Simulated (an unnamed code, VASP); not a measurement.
One calculation of CuI2, two programs

INCAR

```
SYSTEM = CuI2
PREC = Accurate
ENCUT = 520
EDIFF = 1E-6
ISMEAR = -1
SIGMA = 0.05
LREAL = .False.
LASPH = .True.
NELM = 100
ALGO = Normal
ISIF = 2
LWAVE = .False.
LCHARG = .True.
GGA = PE
LELF = .True.
LVHAR = .True.
NBANDS = 20
```

Contents of KPOINTS:

```
Automatic mesh
0
Gamma
  5 5 6
  0 0 0
```

File POSCAR:

```
CuI2
1.0
    5.2003840000      0.0000000000      0.0000000000
    0.0000000000      5.2003840000      0.0000000000
    0.0000000000      0.0000000000      4.5441700000
I Cu
2 1
Direct
    0.4991500000      0.0064970000      0.0047360000
    0.0099590000      0.5084470000     -0.0019290000
   -0.0021860000     -0.0044180000      0.0028670000
```

input.yaml

```yaml
crystal:
  lattice:
    - [5.200384, 0.0, 0.0]
    - [0.0, 5.200384, 0.0]
    - [0.0, 0.0, 4.54417]
  atoms:
    - { symbol: I, position: [0.49915, 0.006497, 0.004736] }
    - { symbol: I, position: [0.009959, 0.508447, -0.001929] }
    - { symbol: Cu, position: [-0.002186, -0.004418, 0.002867] }
hamiltonian:
  xc: pbe
  pseudopotentials: { kind: paw }
kpoints:
  mp_grid: { grid: [5, 5, 6] }
scf:
  occupations: { method: fermi_dirac, width: 0.05 }
output:
  forces: true
  stress: true
  eigenvalues: true
```

Change from the starting cell: atoms moved at random, drawn with an rms of 0.05 Å.

Alike in both runs: task single point; functional PBE; k mesh 5 × 5 × 6; occupations fermi-dirac, width 0.05 eV; no spin polarisation.

|  | VASP | unnamed code |
| --- | --- | --- |
| version | VASP 6.6.1 | unnamed code |
| potentials or method | VASP PAW PBE potentials, release 64 (I, Cu) | unnamed-code PAW |
| plane-wave cutoff (eV) | 520 | 420 |
| valence electrons in the cell | 25 | 53 |

|  | VASP | unnamed code | unnamed code less VASP |
| --- | --- | --- | --- |
| gap on the k mesh at the Fermi level (eV) | none | none | - |
| pressure (GPa) | 0.9 | 0.9 | -0.04 |
| traceless stress, the component that is largest in VASP (GPa) | -0.39 | -0.39 | -0.004 |
| rms of the force components (eV/Å) | 0.171 | 0.170 | -0.0004 |

Atom by atom the forces differ by 0.001 eV/Å (rms over components). A gap of «none» marks a metal or a gap that the smearing closes. VASP's potentials hold 25 valence electrons a cell and the unnamed code's 53, so a difference there can come from the potentials and not from the codes.

Neither program's run includes spin-orbit coupling.

Time and hardware:

|  | VASP | unnamed code |
| --- | --- | --- |
| wall time | not given | 11 s |
| run on | 1 core | 2 threads |
| processor | Intel Xeon 6975P-C (Granite Rapids) | Intel Xeon at 2.7 GHz |
| launch command | `mpirun -np 1 vasp_std > vasp.out` | `dft run input.yaml --threads 2 --pin off --max-ram 5120MiB --backend cpu --events-out ev --progress --plain --runs-dir out` |

Each run was timed once on a host shared with other jobs, which can slow it. A run may also have computed things that aren't shown. The unnamed code was a development build.
